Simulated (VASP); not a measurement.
SrCl2:

```
Sr Cl
1.0
     0.00000    3.49765    3.49765
     3.49765    0.00000    3.49765
     3.49765    3.49765    0.00000
Sr Cl
1 2
Direct
  0.00000 0.00000 0.00000
  0.25000 0.25000 0.25000
  0.75000 0.75000 0.75000
```

Base run:

| Quantity | Value |
| --- | --- |
| Program | VASP 6.6.1 |
| Functional | HSE06 |
| Potentials or basis | VASP PAW PBE potentials, release 64 (Sr_sv, Cl) |
| Cutoff | 520 eV |
| k mesh | 4 × 4 × 4 |
| Occupations | gaussian, width 0.01 eV |
| Spin | no spin polarisation |

Its results: band gap on the k mesh 6.58 eV (least direct gap 6.82 eV); pressure 0.3 GPa.

Question: The run is repeated on the same cell with these changes: functional from HSE06 to r2SCAN. What comes out?

Answer: Band gap on the k mesh 5.94 eV (least direct gap 5.99 eV); pressure 0.0 GPa.

Caveats: the PAW data sets were made with another functional, which shifts forces and pressure a little.

A k mesh can miss the band edges.

Wall-clock times with 3 atoms in the input: r2SCAN single point, 1.8 min; HSE06 single point, 25 min. They ran on one MPI rank of Intel Xeon Platinum 8375C (Ice Lake). Launch command: `mpirun -np 1 vasp_std > vasp.out`. This isn't a like-for-like benchmark. The hosts were shared, so the times are rough.
